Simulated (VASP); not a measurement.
# VO2: single point with PBEsol

Crystal: VO2.

```xyz
6
Lattice="4.5367 0.0000 0.0000 0.0000 4.5367 0.0000 0.0000 0.0000 2.8018" Properties=species:S:1:pos:R:3 pbc="T T T"
V     2.2683    2.2683    1.4009
V     0.0000    0.0000    0.0000
O     0.9117    3.6249    1.4009
O     3.6249    0.9117    1.4009
O     3.1801    3.1801    0.0000
O     1.3566    1.3566    0.0000
```

| Quantity | Value |
| --- | --- |
| Program | VASP 6.6.1 |
| Task | single point |
| Functional | PBEsol |
| Potentials or basis | VASP PAW PBE potentials, release 64 (V_sv, O) |
| Cutoff | 600 eV |
| k mesh | 6 × 6 × 9 |
| Occupations | fermi-dirac, width 0.05 eV |
| Spin | collinear spin, ferromagnetic start |
| Starting moments | [2.0, 2.0, 0.0, 0.0, 0.0, 0.0] μB |
| Dipole correction | no |
| Further INCAR settings | ALGO = Normal; EDIFF = 1e-06; NBANDS = 38 |

The pressure is 0.6 GPa, the largest force is 0.025 eV/Å and the net moment is 1.96 μB per cell. The site moments are V +1.00; O -0.04 μB and the valence electrons inside the program's atomic spheres are V 11.62; O 5.04.

Forces on the atoms (eV/Å):
```
V    0.000  0.000  0.000
V    0.000  0.000  0.000
O    0.017 -0.017  0.000
O   -0.017  0.017  0.000
O    0.017  0.017  0.000
O   -0.017 -0.017  0.000
```

Stress tensor (GPa, compression positive):
```
0.46 0.00 0.00
0.00 0.46 0.00
0.00 0.00 0.77
```

Levels at points of the mesh, in eV from the Fermi level:
Spin up:
```
           k point  band 24  band 25  band 26  band 27  band 28  band 29
(0.00, 0.00, 0.00)    -1.60    -1.08    -0.88    -0.31    -0.31    -0.26
(0.50, 0.00, 0.00)    -2.32    -0.35    -0.35     0.36     0.36     1.03
(0.50, 0.50, 0.00)    -2.80    -1.06    -1.06    -0.29    -0.29     1.46
```
Spin down:
| k point | band 22 | band 23 | band 24 | band 25 | band 26 | band 27 |
| --- | --- | --- | --- | --- | --- | --- |
| (0.00, 0.00, 0.00) | -2.11 | -2.11 | -1.57 | 0.02 | 0.06 | 0.72 |
| (0.50, 0.00, 0.00) | -3.19 | -2.36 | -2.36 | 0.65 | 0.65 | 1.44 |
| (0.50, 0.50, 0.00) | -2.94 | -2.84 | -2.84 | -0.03 | -0.03 | 0.86 |

It took 4.1 min on 1 thread of Oxide Virtual Turin-like Processor, with other jobs on the host, peak memory 0.28 GiB.

Caveat: the PAW data sets were made with another functional, which shifts forces and pressure a little; semilocal functionals often make such compounds metallic where correlation or magnetic order opens a gap, which also shifts bond lengths. With open d or f shells a metallic result of PBEsol can be an artefact of self-interaction; +U or a hybrid may open a gap.
